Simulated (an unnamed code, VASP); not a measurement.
One calculation of AlB3P4, two programs

```
CELL_PARAMETERS angstrom
4.23827 0.00000 0.00000
0.00000 4.23827 0.00000
0.00000 0.00000 5.54008
ATOMIC_POSITIONS crystal
Al 0.00000 0.00000 0.49552
B 0.00000 0.00000 0.10122
B 0.50000 0.00000 0.64548
B 0.00000 0.50000 0.64548
P 0.50000 0.00000 0.99748
P 0.00000 0.50000 0.99748
P 0.50000 0.50000 0.15308
P 0.50000 0.50000 0.57627
```

Alike in both runs: functional PBE; k mesh 4 × 4 × 3; occupations gaussian, width 0.2 eV; no spin polarisation.

The unnamed code relaxed the structure, and its values are those at the end. VASP's run is a single point on that final structure, the one shown.

```csv
,VASP,unnamed code
version,VASP 6.6.1,unnamed code
potentials or method,"VASP PAW PBE potentials, release 64 (Al, B, P)","scalar-relativistic, plane waves, PAW"
plane-wave cutoff (eV),500,420
valence electrons in the cell,32,32
```

VASP gave:

* gap on the k mesh at the Fermi level (eV): none
* pressure (GPa): -0.1
* rms of the force components (eV/Å): 0.031

Q: Estimate the unnamed code's values.

A: gap on the k mesh at the Fermi level (eV): none; pressure (GPa): 0.1; rms of the force components (eV/Å): 0.028.

A gap of «none» marks a metal or a gap that the smearing closes. With one functional, cell and mesh, what is left measures potentials, basis and numerics.

The k mesh is coarse, so the values compare programs but aren't converged.

Run times:

- unnamed code: 31 s of wall time on 1 thread of an Arm Neoverse V2, started by `dft run input.yaml --threads 1 --pin off --max-ram 2560MiB --backend cpu --events-out ev --progress --plain --runs-dir out`.

Each run was timed once on a host shared with other jobs, which can slow it. The unnamed code's time covers its whole relaxation, of 8 steps. The unnamed code was a development build. These times show the scale of the cost.
